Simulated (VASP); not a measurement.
# Br (Fm-3m) in VASP: notebook

The runs below take Br through single point, with PBE.

Program: VASP 6.6.1. These are calculated values, not measurements. Logs are shortened: lines on timing, memory, paths and dates and some standing lists are left out, and cuts for length are marked.

## Step 1: The cell of the first run

Symmetry: Fm-3m, No. 225, cubic system. The conventional cell has a = 4.421 Å, b = 4.421 Å, c = 4.421 Å, α = 90.00°, β = 90.00°, γ = 90.00°. Br (site symmetry m-3m) has 12 Br at 3.13 Å within 4.1 Å.

## Step 2: Single point, PBE

Input file INCAR:

```
PREC = Accurate
ENCUT = 500
EDIFF = 1E-6
ISMEAR = -1
SIGMA = 0.08
LREAL = False
LASPH = True
NELM = 120
ALGO = Normal
ISIF = 2
LWAVE = False
LCHARG = False
GGA = PE
NBANDS = 10
GGA_COMPAT = False
```

Input file KPOINTS:

```
Automatic mesh
0
Gamma
  15 15 15
```

Input file POSCAR:

```
Br
1.0
    0.0000000000      2.2103849978      2.2103849978
    2.2103849978      0.0000000000      2.2103849978
    2.2103849978      2.2103849978      0.0000000000
Br
1
Direct
    0.0000000000      0.0000000000      0.0000000000
```

Potentials or basis: VASP PAW PBE potentials, release 64 (Br).

Started as:

```sh
$ cat potpaw_PBE.64/Br/POTCAR > POTCAR
$ mpirun -np 1 vasp_std > vasp.out
```

OUTCAR:

```text
PREC = Accurate
   ENCUT = 500
   EDIFF = 1E-6
   ISMEAR = -1
   LREAL = False
   LASPH = True
   NELM = 120
   ISIF = 2
   GGA = PE

 ion  position               nearest neighbor table
   1  0.000  0.000  0.000-

  LATTYP: Found a face centered cubic cell.
 ALAT       =     4.4207699956

  Lattice vectors:

 A1 = (   0.0000000000,   2.2103849978,   2.2103849978)
 A2 = (   2.2103849978,   0.0000000000,   2.2103849978)
 A3 = (   2.2103849978,   2.2103849978,   0.0000000000)

Analysis of symmetry for initial positions (statically):
=====================================================================
 Subroutine PRICEL returns:
 Original cell was already a primitive cell.

 Routine SETGRP: Setting up the symmetry group for a
 face centered cubic supercell.

 Subroutine GETGRP returns: Found 48 space group operations
 (whereof 48 operations were pure point group operations)
 out of a pool of 48 trial point group operations.

The static configuration has the point symmetry O_h .

Analysis of symmetry for dynamics (positions and initial velocities):
=====================================================================
 Subroutine PRICEL returns:
 Original cell was already a primitive cell.

 Routine SETGRP: Setting up the symmetry group for a
 face centered cubic supercell.

 Subroutine GETGRP returns: Found 48 space group operations
 (whereof 48 operations were pure point group operations)
 out of a pool of 48 trial point group operations.

The dynamic configuration has the point symmetry O_h .

 Subroutine INISYM returns: Found 48 space group operations
 (whereof 48 operations are pure point group operations),
 and found     1 'primitive' translations

----------------------------------------------------------------------------------------

                                     Primitive cell

  volume of cell :      21.5990

  direct lattice vectors                    reciprocal lattice vectors
     0.000000000  2.210384998  2.210384998    -0.226204937  0.226204937  0.226204937
     2.210384998  0.000000000  2.210384998     0.226204937 -0.226204937  0.226204937
     2.210384998  2.210384998  0.000000000     0.226204937  0.226204937 -0.226204937

  length of vectors
     3.125956442  3.125956442  3.125956442     0.391798444  0.391798444  0.391798444

  position of ions in fractional coordinates (direct lattice)
     0.000000000  0.000000000  0.000000000

  ion indices of the primitive-cell ions
   primitive index   ion index
                 1           1

----------------------------------------------------------------------------------------

 KPOINTS: Automatic mesh

Automatic generation of k-mesh.
 Grid dimensions read from file:
 generate k-points for:   15   15   15

 Generating k-lattice:

  Cartesian coordinates                     Fractional coordinates (reciprocal lattice)
    -0.015080329  0.015080329  0.015080329     0.066666667  0.000000000  0.000000000
     0.015080329 -0.015080329  0.015080329     0.000000000  0.066666667  0.000000000
     0.015080329  0.015080329 -0.015080329     0.000000000  0.000000000  0.066666667

  Length of vectors
     0.026119896  0.026119896  0.026119896

  Shift w.r.t. Gamma in fractional coordinates (k-lattice)
     0.000000000  0.000000000  0.000000000

 Subroutine IBZKPT returns following result:
 ===========================================

 Found    120 irreducible k-points:

 Following reciprocal coordinates:
            Coordinates               Weight
  0.000000  0.000000  0.000000      1.000000
  0.066667  0.000000  0.000000      8.000000
  0.133333  0.000000  0.000000      8.000000
  0.200000  0.000000  0.000000      8.000000
  0.266667  0.000000  0.000000      8.000000
  0.333333  0.000000  0.000000      8.000000
[... 16 lines left out ...]
  0.133333  0.133333  0.000000      6.000000
  0.200000  0.133333  0.000000     24.000000
 [... further k-points ...]
   k-points           NKPTS =    120   k-points in BZ     NKDIM =    120   number of bands    NBANDS=     10
   number of dos      NEDOS =    301   number of ions     NIONS =      1
   total plane-waves  NPLWV =  13824
   dimension x,y,z NGX =    24 NGY =   24 NGZ =   24
   dimension x,y,z NGXF=    48 NGYF=   48 NGZF=   48
   ions per type =               1
   NGX,Y,Z   is equivalent  to a cutoff of  12.76, 12.76, 12.76 a.u.
   NGXF,Y,Z  is equivalent  to a cutoff of  25.53, 25.53, 25.53 a.u.
 SYSTEM =  unknown system
   PREC   = accura    normal or accurate (medium, high low for compatibility)
   ISTART =      0    job   : 0-new  1-cont  2-samecut
   ICHARG =      2    charge: 1-file 2-atom 10-const
   ISPIN  =      1    spin polarized calculation?
   LNONCOLLINEAR =      F non collinear calculations
   LSORBIT =      F    spin-orbit coupling
   LASPH  =      T    aspherical Exc in radial PAW
   ENCUT  =  500.0 eV  36.75 Ry    6.06 a.u.   5.70  5.70  5.70*2*pi/ulx,y,z
   NELM   =    120;   NELMIN=  2; NELMDL= -5     # of ELM steps
   EDIFF  = 0.1E-05   stopping-criterion for ELM
   LREAL  =      F    real-space projection
   EDIFFG = 0.1E-04   stopping-criterion for IOM
   NSW    =      0    number of steps for IOM
   IBRION =     -1    ionic relax: 0-MD 1-quasi-New 2-CG
   NFREE  =      0    steps in history (QN), initial steepest desc. (CG)
   ISIF   =      2    stress and relaxation
   ISYM   =      2    0-nonsym 1-usesym 2-fastsym
   POTIM  = 0.5000    time-step for ionic-motion
   TEBEG  =    0.0;   TEEND  =   0.0 temperature during run
   PSTRESS=    0.0 pullay stress
   NELECT =       7.0000    total number of electrons
   NUPDOWN=      -1.0000    fix difference up-down
   EMIN   =  10.00;   EMAX   =-10.00  energy-range for DOS
   EFERMI =   0.00;   METHOD = LEGACY
   ISMEAR =    -1;   SIGMA  =   0.08  broadening in eV -4-tet -1-fermi 0-gaus
   EFERMI_NEDOS =   21; number of points for ismear=-14 and -15
   IALGO  =     38    algorithm
   IMIX   =      4    mixing-type and parameters
     AMIX     =   0.40;   BMIX     =  1.00
     AMIX_MAG =   1.60;   BMIX_MAG =  1.00
  volume/ion in A,a.u.               =      21.60       145.76
  Fermi-wavevector in a.u.,A,eV,Ry     =   1.124509  2.125014 17.204845  1.264520
  Thomas-Fermi vector in A             =   2.261181
   LORBIT       =      0    0 simple, 1 ext, 2 COOP (PROOUT), +10 PAW based schemes
   GGA     = PE    functional components
   LHFCALC =     F    Hartree Fock is set to
   AEXX    =    0.0000 exact exchange contribution
   IVDW    =     0    specifies the selected vdW correction
   LEPSILON=     F    determine dielectric tensor
   LRPA    =     F    only Hartree local field effects (RPA)
 non-spin polarized calculation
  energy-cutoff  :      500.00
  volume of cell :       21.60
 maximum number of plane-waves:       564
   NGX = 11   NGY = 11   NGZ = 11

 number of electron       6.9999998 magnetization

 Free energy of the ion-electron system (eV)
  ---------------------------------------------------
  ext. energy  EPLUGINS =         0.00000000
  ---------------------------------------------------
  free energy    TOTEN  =        -0.87705729 eV

  energy without entropy =       -0.85052491  energy(sigma->0) =       -0.86379110

 E-fermi :   3.8569     XC(G=0): -10.2734

 val. band max:        3.8522426278   @ k =  -0.3333   0.2000   0.0667
 cond. band min:       3.8586037306   @ k =   0.4000   0.2000   0.0667
 fundamental gap:      0.0063611028
 Fermi energy:         3.8569083528

 k-point     1 :       0.0000    0.0000    0.0000
  band No.  band energies     occupation
      1     -12.8576      2.00000
      2       5.1246      0.00000
      3       5.1246      0.00000
      4       5.1246      0.00000
      5      13.2281      0.00000
      6      16.4274      0.00000
      7      16.4274      0.00000
      8      16.4274      0.00000
      9      20.7232      0.00000
     10      21.4040      0.00000

 k-point     2 :       0.0667    0.0000    0.0000
  band No.  band energies     occupation
      1     -12.7889      2.00000
      2       4.6598      0.00009
      3       5.0773      0.00000
      4       5.0773      0.00000
      5      13.5711      0.00000
      6      16.1291      0.00000
      7      16.5623      0.00000
      8      16.5623      0.00000
      9      20.9785      0.00000
     10      20.9785      0.00000

 k-point     3 :       0.1333    0.0000    0.0000
  band No.  band energies     occupation
      1     -12.5868      2.00000
      2       3.5189      1.97118
      3       4.9487      0.00000
      4       4.9487      0.00000
      5      14.0023      0.00000
      6      16.0396      0.00000
      7      16.8727      0.00000
      8      16.8727      0.00000
      9      20.2759      0.00000
     10      20.2759      0.00000

 k-point     4 :       0.2000    0.0000    0.0000
  band No.  band energies     occupation
      1     -12.2653      2.00000
      2       2.1001      2.00000
      3       4.7715      0.00002
      4       4.7715      0.00002
      5      13.6907      0.00000
      6      17.0166      0.00000
      7      17.0166      0.00000
      8      17.0354      0.00000
      9      20.0774      0.00000
     10      20.0774      0.00000
[... 222 lines left out ...]
 k-point    22 :      -0.0667    0.0667    0.0000
  band No.  band energies     occupation
      1     -12.6756      2.00000
      2       4.0998      0.09158
      3       4.7810      0.00002
      4       5.0973      0.00000
      5      14.0347      0.00000
      6      15.6795      0.00000
      7      16.6741      0.00000
      8      17.0087      0.00000
      9      20.0131      0.00000
     10      20.9585      0.00000

 k-point    23 :       0.1333    0.1333    0.0000
  band No.  band energies     occupation
      1     -12.4962      2.00000
      2       3.7036      1.74339
      3       4.5261      0.00047
      4       4.5261      0.00047
      5      14.5880      0.00000
      6      14.6588      0.00000
      7      17.6079      0.00000
      8      17.6079      0.00000
      9      18.4072      0.00000
     10      21.8574      0.00000

 k-point    24 :       0.2000    0.1333    0.0000
  band No.  band energies     occupation
      1     -12.2582      2.00000
      2       2.7725      2.00000
      3       4.2669      0.01183
      4       4.3523      0.00408
      5      14.0981      0.00000
      6      14.9416      0.00000
      7      17.2911      0.00000
      8      18.1027      0.00000
      9      18.9637      0.00000
     10      21.9145      0.00000

 [... further k-points ...]

------------------------ aborting loop because EDIFF is reached ----------------------------------------

  FORCE on cell =-STRESS in cart. coord.  units (eV):
  Direction    XX          YY          ZZ          XY          YZ          ZX
  --------------------------------------------------------------------------------------
  -------------------------------------------------------------------------------------
  Total        1.2997019      1.2997019      1.2997019     -0.0000000      0.0000000      0.0000000
  in kB       96.4096627     96.4096627     96.4096627     -0.0000000      0.0000000      0.0000000
  external PRESSURE =      96.4096627 kB  Pullay stress =       0.0000000 kB

 VOLUME and BASIS-vectors are now :
 -----------------------------------------------------------------------------
  energy-cutoff  :      500.00
  volume of cell :       21.60
      direct lattice vectors                 reciprocal lattice vectors
     0.000000000  2.210384998  2.210384998    -0.226204937  0.226204937  0.226204937
     2.210384998  0.000000000  2.210384998     0.226204937 -0.226204937  0.226204937
     2.210384998  2.210384998  0.000000000     0.226204937  0.226204937 -0.226204937

 POSITION                                       TOTAL-FORCE (eV/Angst)
 -----------------------------------------------------------------------------------
      0.00000      0.00000      0.00000         0.000000      0.000000     -0.000000
 -----------------------------------------------------------------------------------
    total drift:                                0.000000     -0.000000     -0.000000

  FREE ENERGIE OF THE ION-ELECTRON SYSTEM (eV)
  ---------------------------------------------------
  free  energy   TOTEN  =        -0.8770572903 eV

  energy  without entropy=       -0.8505249050  energy(sigma->0) =       -0.86379110
```

Wall time 15 s (1 thread of Intel Xeon 8481C, shared host); peak memory 0.15 GiB.

Results:

```
Free energy            : -0.8771 eV
Pressure               : 9.6 GPa
Band gap on the k mesh : zero (an odd number of electrons rules out a gap without spin polarisation)
```

Caveat: the cell stands under pressure; an odd number of electrons without spin polarisation forces a metal; a magnetic or distorted state may lie lower.

(Part 1 of 3 ends here.)

The gap in the log of VASP goes by the Fermi energy; the results here count the filled bands.